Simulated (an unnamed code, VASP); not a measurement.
# Two plane-wave programs on SiGe5

```
CELL_PARAMETERS angstrom
3.02561 0.00000 0.00000
-1.51281 2.62026 0.00000
0.00000 0.00000 14.34184
ATOMIC_POSITIONS crystal
Si 0.00000 0.00000 0.00000
Ge 0.33333 0.66667 0.84924
Ge 0.66667 0.33333 0.66411
Ge 0.00000 0.00000 0.50000
Ge 0.33333 0.66667 0.33589
Ge 0.66667 0.33333 0.15076
```

Alike in both runs: functional PBE; k mesh 12 × 12 × 4; occupations gaussian, width 0.1 eV; no spin polarisation.

The unnamed code relaxed the structure, and its values are those at the end. VASP's run is a single point on that final structure, the one shown.

|  | VASP | unnamed code |
| --- | --- | --- |
| version | VASP 6.6.1 | unnamed code |
| potentials or method | VASP PAW PBE potentials, release 64 (Si, Ge_d) | scalar-relativistic, plane waves, PAW |
| plane-wave cutoff (eV) | 520 | 420 |
| valence electrons in the cell | 74 | 74 |

|  | VASP | unnamed code | unnamed code less VASP |
| --- | --- | --- | --- |
| gap on the k mesh at the Fermi level (eV) | none | none | - |
| pressure (GPa) | -0.1 | 0.0 | +0.09 |

A gap of «none» marks a metal or a gap that the smearing closes.

Run times:

- unnamed code: 73 s of wall time on 1 thread of an Intel Xeon 6975P-C (Granite Rapids), started by `dft run input.yaml --threads 1 --pin off --max-ram 2560MiB --backend cpu --events-out ev --progress --plain --runs-dir out`.

Each run was timed once on a host shared with other jobs, which can slow it. The unnamed code's time covers its whole relaxation, of 7 steps. The unnamed code was a development build.
